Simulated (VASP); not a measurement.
# SrTiO3 (Cm) in VASP: single point with PBEsol

Aim: the single point of SrTiO3 with PBEsol.

Program: VASP 6.6.1. These are calculated values, not measurements. Logs are shortened: lines on timing, memory, paths and dates and some standing lists are left out, and cuts for length are marked.

**1. The cell of the first run**

Symmetry: Cm, No. 8, monoclinic system. The conventional cell has a = 7.760 Å, b = 7.760 Å, c = 5.504 Å, α = 90.00°, β = 134.82°, γ = 90.00°. Sr (site symmetry m) has 12 O at 2.50 to 3.01 Å and 8 Ti at 3.37 Å within 3.4 Å. Within 3.5 Å of Sr (site symmetry m) lie 12 O at 2.62 to 2.89 Å and 8 Ti at 3.37 Å. Ti (site symmetry 1) has 6 O at 1.95 to 1.96 Å within 2.6 Å. Within 2.9 Å of O (site symmetry 1) lie 2 Ti at 1.95 Å and 8 O at 2.64 to 2.88 Å and 4 Sr at 2.74 Å. O (site symmetry m) has 2 Ti at 1.96 Å and 4 Sr at 2.50 to 3.01 Å and 8 O at 2.64 to 2.88 Å within 3.1 Å. O (site symmetry 1) has 2 Ti at 1.95 Å and 4 Sr at 2.62 to 2.89 Å and 8 O at 2.76 Å within 2.9 Å. Within 2.9 Å of O (site symmetry m) lie 2 Ti at 1.95 Å and 4 Sr at 2.62 to 2.89 Å and 8 O at 2.76 Å.

**2. Single point, PBEsol (atom 7 (O) moved +0.167 Å along Cartesian [0 0 1])**

Input file INCAR:

```
PREC = Accurate
ENCUT = 520
EDIFF = 1E-6
ISMEAR = 0
SIGMA = 0.05
LREAL = F
LASPH = T
NELM = 100
ALGO = Normal
ISIF = 2
LWAVE = F
LCHARG = F
GGA = PS
NBANDS = 51
```

Input file KPOINTS:

```
Automatic mesh
0
Gamma
  8 8 8
```

Input file POSCAR:

```
SrTiO3
1.0
   -2.7435446834      2.7435446834      3.9043133139
    2.7435446834     -2.7435446834      3.9043133139
    2.7435446834      2.7435446834     -3.9043133139
Sr Ti O
2 2 6
Direct
    0.7500000000      0.2500000000      0.5000000000
    0.2500000000      0.7500000000      0.5000000000
    0.0000000000      0.0000000000      0.0000000000
    0.5000000000      0.5000000000      0.0000000000
    0.2500000000      0.2500000000      0.0000000000
    0.7500000000      0.7500000000      0.0000000000
    0.7467027098      0.2467027098      0.9507090510
    0.2253545255      0.2746454745      0.5000000000
    0.2746454745      0.7746454745      0.0492909490
    0.7746454745      0.7253545255      0.5000000000
```

Potentials or basis: VASP PAW PBE potentials, release 64 (Sr_sv, Ti_sv, O).

Command:

```
$ cat potpaw_PBE.64/Sr_sv/POTCAR potpaw_PBE.64/Ti_sv/POTCAR potpaw_PBE.64/O/POTCAR > POTCAR
$ mpirun -np 1 vasp_std > vasp.out
```

OUTCAR:

```text
PREC = Accurate
   ENCUT = 520
   EDIFF = 1E-6
   ISMEAR = 0
   LREAL = F
   LASPH = T
   NELM = 100
   ISIF = 2
   GGA = PS

 ion  position               nearest neighbor table
   1  0.750  0.250  0.500-   7 2.50   8 2.62  10 2.62   9 2.62   5 2.74   6 2.74   6 2.74   5 2.74
                             8 2.89  10 2.89   9 2.89   7 3.01   4 3.37   3 3.37   4 3.37   3 3.37
   2  0.250  0.750  0.500-   9 2.62   8 2.62  10 2.62   6 2.74   5 2.74   5 2.74   6 2.74   7 2.75
                             7 2.78   8 2.89  10 2.89   9 2.89   4 3.37   3 3.37   4 3.37   3 3.37
   3  0.000  0.000  0.000-   8 1.95  10 1.95   9 1.95   6 1.95   5 1.95   7 1.96   1 3.37   1 3.37
                             2 3.37   2 3.37   1 3.37   2 3.37   1 3.37   2 3.37
   4  0.500  0.500  0.000-  10 1.95   8 1.95   9 1.95   6 1.95   5 1.95   7 1.96   1 3.37   1 3.37
                             2 3.37   2 3.37   2 3.37   1 3.37   2 3.37   1 3.37
   5  0.250  0.250  0.000-   3 1.95   4 1.95   1 2.74   2 2.74   2 2.74   1 2.74
   6  0.750  0.750  0.000-   3 1.95   4 1.95   1 2.74   2 2.74   1 2.74   2 2.74
   7  0.747  0.247  0.951-   3 1.96   4 1.96   1 2.50   2 2.75   2 2.78   1 3.01
   8  0.225  0.275  0.500-   4 1.95   3 1.95   1 2.62   2 2.62   1 2.89   2 2.89
   9  0.275  0.775  0.049-   3 1.95   4 1.95   2 2.62   1 2.62   1 2.89   2 2.89
  10  0.775  0.725  0.500-   3 1.95   4 1.95   1 2.62   2 2.62   1 2.89   2 2.89

  LATTYP: Found a body centered tetragonal cell.
 ALAT       =     5.4870893668
 C/A-ratio  =     1.4230908421

  Lattice vectors:

 A1 = (  -2.7435446834,   2.7435446834,   3.9043133139)
 A2 = (   2.7435446834,  -2.7435446834,   3.9043133139)
 A3 = (   2.7435446834,   2.7435446834,  -3.9043133139)

Analysis of symmetry for initial positions (statically):
=====================================================================
 Subroutine PRICEL returns:
 Original cell was already a primitive cell.

 Routine SETGRP: Setting up the symmetry group for a
 body centered tetragonal supercell.

 Subroutine GETGRP returns: Found  2 space group operations
 (whereof  1 operations were pure point group operations)
 out of a pool of 16 trial point group operations.

The static configuration has the point symmetry C_1 .
 The point group associated with its full space group is C_1h.

Analysis of symmetry for dynamics (positions and initial velocities):
=====================================================================
 Subroutine PRICEL returns:
 Original cell was already a primitive cell.

 Routine SETGRP: Setting up the symmetry group for a
 body centered tetragonal supercell.

 Subroutine GETGRP returns: Found  2 space group operations
 (whereof  1 operations were pure point group operations)
 out of a pool of 16 trial point group operations.

The dynamic configuration has the point symmetry C_1 .
 The point group associated with its full space group is C_1h.

 Subroutine INISYM returns: Found  2 space group operations
 (whereof  1 operations are pure point group operations),
 and found     1 'primitive' translations

----------------------------------------------------------------------------------------

                                     Primitive cell

  volume of cell :     117.5516

  direct lattice vectors                    reciprocal lattice vectors
    -2.743544683  2.743544683  3.904313314     0.000000000  0.182245984  0.128063493
     2.743544683 -2.743544683  3.904313314     0.182245984  0.000000000  0.128063493
     2.743544683  2.743544683 -3.904313314     0.182245984  0.182245984  0.000000000

  length of vectors
     5.504338045  5.504338045  5.504338045     0.222741682  0.222741682  0.257734742

  position of ions in fractional coordinates (direct lattice)
     0.750000000  0.250000000  0.500000000
     0.250000000  0.750000000  0.500000000
     0.000000000  0.000000000  0.000000000
     0.500000000  0.500000000  0.000000000
     0.250000000  0.250000000  0.000000000
     0.750000000  0.750000000  0.000000000
     0.746702710  0.246702710  0.950709051
     0.225354526  0.274645474  0.500000000
     0.274645474  0.774645474  0.049290949
     0.774645474  0.725354526  0.500000000

  ion indices of the primitive-cell ions
   primitive index   ion index
                 1           1
                 2           2
                 3           3
                 4           4
                 5           5
                 6           6
                 7           7
                 8           8
                 9           9
                10          10

----------------------------------------------------------------------------------------

 KPOINTS: Automatic mesh

Automatic generation of k-mesh.
 Grid dimensions read from file:
 generate k-points for:    8    8    8

 Generating k-lattice:

  Cartesian coordinates                     Fractional coordinates (reciprocal lattice)
     0.000000000  0.022780748  0.016007937     0.125000000  0.000000000 -0.000000000
     0.022780748  0.000000000  0.016007937     0.000000000  0.125000000 -0.000000000
     0.022780748  0.022780748  0.000000000     0.000000000  0.000000000  0.125000000

  Length of vectors
     0.027842710  0.027842710  0.032216843

  Shift w.r.t. Gamma in fractional coordinates (k-lattice)
     0.000000000  0.000000000  0.000000000

 Subroutine IBZKPT returns following result:
 ===========================================

 Found    150 irreducible k-points:

 Following reciprocal coordinates:
            Coordinates               Weight
  0.000000  0.000000  0.000000      1.000000
  0.125000  0.000000  0.000000      4.000000
  0.000000  0.125000 -0.125000      4.000000
  0.250000  0.000000  0.000000      4.000000
  0.000000  0.250000 -0.250000      4.000000
  0.375000  0.000000  0.000000      4.000000
[... 16 lines left out ...]
  0.125000  0.500000  0.375000      4.000000
 -0.375000  0.000000  0.500000      4.000000
 [... further k-points ...]
   k-points           NKPTS =    150   k-points in BZ     NKDIM =    150   number of bands    NBANDS=     51
   number of dos      NEDOS =    301   number of ions     NIONS =     10
   total plane-waves  NPLWV =  74088
   dimension x,y,z NGX =    42 NGY =   42 NGZ =   42
   dimension x,y,z NGXF=    84 NGYF=   84 NGZF=   84
   ions per type =               2   2   6
   NGX,Y,Z   is equivalent  to a cutoff of  12.69, 12.69, 12.69 a.u.
   NGXF,Y,Z  is equivalent  to a cutoff of  25.37, 25.37, 25.37 a.u.
 SYSTEM =  unknown system
   PREC   = accura    normal or accurate (medium, high low for compatibility)
   ISTART =      0    job   : 0-new  1-cont  2-samecut
   ICHARG =      2    charge: 1-file 2-atom 10-const
   ISPIN  =      1    spin polarized calculation?
   LNONCOLLINEAR =      F non collinear calculations
   LSORBIT =      F    spin-orbit coupling
   LASPH  =      T    aspherical Exc in radial PAW
   ENCUT  =  520.0 eV  38.22 Ry    6.18 a.u.  10.23 10.23 10.23*2*pi/ulx,y,z
   NELM   =    100;   NELMIN=  2; NELMDL= -5     # of ELM steps
   EDIFF  = 0.1E-05   stopping-criterion for ELM
   LREAL  =      F    real-space projection
   EDIFFG = 0.1E-04   stopping-criterion for IOM
   NSW    =      0    number of steps for IOM
   IBRION =     -1    ionic relax: 0-MD 1-quasi-New 2-CG
   NFREE  =      0    steps in history (QN), initial steepest desc. (CG)
   ISIF   =      2    stress and relaxation
   ISYM   =      2    0-nonsym 1-usesym 2-fastsym
   POTIM  = 0.5000    time-step for ionic-motion
   TEBEG  =    0.0;   TEEND  =   0.0 temperature during run
   PSTRESS=    0.0 pullay stress
   NELECT =      80.0000    total number of electrons
   NUPDOWN=      -1.0000    fix difference up-down
   EMIN   =  10.00;   EMAX   =-10.00  energy-range for DOS
   EFERMI =   0.00;   METHOD = LEGACY
   ISMEAR =     0;   SIGMA  =   0.05  broadening in eV -4-tet -1-fermi 0-gaus
   EFERMI_NEDOS =   21; number of points for ismear=-14 and -15
   IALGO  =     38    algorithm
   IMIX   =      4    mixing-type and parameters
     AMIX     =   0.40;   BMIX     =  1.00
     AMIX_MAG =   1.60;   BMIX_MAG =  1.00
  volume/ion in A,a.u.               =      11.76        79.33
  Fermi-wavevector in a.u.,A,eV,Ry     =   1.439998  2.721202 28.212966  2.073595
  Thomas-Fermi vector in A             =   2.558791
   LORBIT       =      0    0 simple, 1 ext, 2 COOP (PROOUT), +10 PAW based schemes
   GGA     = PS    functional components
   LHFCALC =     F    Hartree Fock is set to
   AEXX    =    0.0000 exact exchange contribution
   IVDW    =     0    specifies the selected vdW correction
   LEPSILON=     F    determine dielectric tensor
   LRPA    =     F    only Hartree local field effects (RPA)
 non-spin polarized calculation
 Gauss-broadening in eV      SIGMA  =   0.05
  energy-cutoff  :      520.00
  volume of cell :      117.55
 maximum number of plane-waves:      3190
 NGX is ok and might be reduce to    42

 number of electron      79.9999999 magnetization

 Free energy of the ion-electron system (eV)
  ---------------------------------------------------
  ext. energy  EPLUGINS =         0.00000000
  ---------------------------------------------------
  free energy    TOTEN  =       -83.96966338 eV

  energy without entropy =      -83.96966338  energy(sigma->0) =      -83.96966338

 E-fermi :   4.3179     XC(G=0): -11.6100

 val. band max:        4.0137212659   @ k =   0.0000   0.0000  -0.1250
 cond. band min:       5.9564172766   @ k =   0.0000   0.0000   0.0000
 fundamental gap:      1.9426960107
 Fermi energy:         4.3179482226

 k-point     1 :       0.0000    0.0000    0.0000
  band No.  band energies     occupation
      1     -52.0932      2.00000
      2     -52.0882      2.00000
      3     -28.5273      2.00000
      4     -28.5264      2.00000
      5     -28.5232      2.00000
      6     -28.4593      2.00000
[... 43 lines left out ...]
     50       9.8118      0.00000
     51      10.3551      0.00000
[... 1240 lines left out ...]
     50      11.2737      0.00000
     51      11.4643      0.00000

 [... further k-points ...]

------------------------ aborting loop because EDIFF is reached ----------------------------------------

  FORCE on cell =-STRESS in cart. coord.  units (eV):
  Direction    XX          YY          ZZ          XY          YZ          ZX
  --------------------------------------------------------------------------------------
  -------------------------------------------------------------------------------------
  Total        0.5007910      0.5007910      0.6404650      0.1085882     -0.1736447     -0.1736447
  in kB        6.8255611      6.8255611      8.7292566      1.4800100     -2.3667013     -2.3667014
  external PRESSURE =       7.4601263 kB  Pullay stress =       0.0000000 kB

 VOLUME and BASIS-vectors are now :
 -----------------------------------------------------------------------------
  energy-cutoff  :      520.00
  volume of cell :      117.55
      direct lattice vectors                 reciprocal lattice vectors
    -2.743544683  2.743544683  3.904313314     0.000000000  0.182245984  0.128063493
     2.743544683 -2.743544683  3.904313314     0.182245984  0.000000000  0.128063493
     2.743544683  2.743544683 -3.904313314     0.182245984  0.182245984  0.000000000

 POSITION                                       TOTAL-FORCE (eV/Angst)
 -----------------------------------------------------------------------------------
     -0.00000      2.74354      1.95216         0.006446      0.006446      0.057530
      2.74354     -0.00000      1.95216        -0.054947     -0.054947     -0.006492
      0.00000      0.00000      0.00000         0.020870     -0.022772     -0.012309
      0.00000      0.00000      3.90431        -0.022772      0.020870     -0.012309
      0.00000      0.00000      1.95216        -0.317813      0.321015      0.447717
      0.00000      0.00000      5.85647         0.321015     -0.317813      0.447717
      1.23654      3.98009      0.16670         0.056611      0.056611     -0.883524
      1.50700      1.23654      0.00000        -0.010401      0.009823     -0.061922
      1.50700     -1.23654      3.90431        -0.008830     -0.008830      0.085514
      1.23654      1.50700      3.90431         0.009823     -0.010401     -0.061922
 -----------------------------------------------------------------------------------
    total drift:                                0.000001      0.000001      0.000276

  FREE ENERGIE OF THE ION-ELECTRON SYSTEM (eV)
  ---------------------------------------------------
  free  energy   TOTEN  =       -83.9696633755 eV

  energy  without entropy=      -83.9696633755  energy(sigma->0) =      -83.96966338
```

Run time: 27 min. Hardware: 1 thread of Oxide Virtual Turin-like, shared host; peak memory 0.75 GiB.

Results:

* Free energy: -83.9697 eV
* Pressure: 0.7 GPa
* Largest force: 0.887 eV/Å
* Band gap on the k mesh: 1.94 eV

Forces in eV/Å, atoms in the order of the input:
```
Sr   0.006  0.006  0.058
Sr  -0.055 -0.055 -0.006
Ti   0.021 -0.023 -0.012
Ti  -0.023  0.021 -0.012
O   -0.318  0.321  0.448
O    0.321 -0.318  0.448
O    0.057  0.057 -0.884
O   -0.010  0.010 -0.062
O   -0.009 -0.009  0.086
O    0.010 -0.010 -0.062
```

Stress tensor (GPa, compression positive):
```
 0.68  0.15 -0.24
 0.15  0.68 -0.24
-0.24 -0.24  0.87
```

Caveat: the cell differs from its parent crystal (atom 7 (O) moved +0.167 Å along Cartesian [0 0 1]); the PAW data sets were made with another functional, which shifts forces and pressure a little.
